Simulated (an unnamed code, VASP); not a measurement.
One calculation of Cl, two programs

The input INCAR:

```
PREC = Accurate
ENCUT = 520
EDIFF = 1E-8
ISMEAR = -1
SIGMA = 0.05
LREAL = F
LASPH = T
NELM = 80
ALGO = Normal
ISIF = 2
LWAVE = F
LCHARG = F
GGA = PE
LEFG = T
NBANDS = 10
```

Contents of KPOINTS:

```
Automatic mesh
0
Gamma
  18 18 18
```

POSCAR

```
Cl
1.0
    2.8364192157      0.0000000000      0.0000000000
    0.0000000000      2.8364192157      0.0000000000
    0.0000000000      0.0000000000      2.8364192157
Cl
1
Direct
    0.0000000000      0.0000000000      0.0000000000
```

Input for the unnamed code:

```yaml
crystal:
  lattice:
    - [2.8364192157, 0.0, 0.0]
    - [0.0, 2.8364192157, 0.0]
    - [0.0, 0.0, 2.8364192157]
  atoms:
    - { symbol: Cl, position: [0.0, 0.0, 0.0] }
kpoints:
  mp_grid: { grid: [18, 18, 18] }
scf:
  occupations: { method: fermi_dirac, width: 0.05 }
hamiltonian:
  xc: pbe
  pseudopotentials: { kind: paw }
output:
  forces: true
  stress: true
  eigenvalues: true
  efg: { contact_densities: true }
```

Change from the starting cell: volume scaled by 0.975, PAW files.

Alike in both runs: task electric field gradients; functional PBE; k mesh 18 × 18 × 18; occupations fermi-dirac, width 0.05 eV; no spin polarisation.

```csv
,VASP,unnamed code
version,VASP 6.6.1,unnamed code
potentials or method,"VASP PAW PBE potentials, release 64 (Cl)","PAW with the unnamed code's default frozen-core files, scalar-relativistic"
plane-wave cutoff (eV),520,420
valence electrons in the cell,7,7
```

```tsv
	VASP	unnamed code	unnamed code less VASP
pressure (GPa)	0.8	0.9	+0.10
```
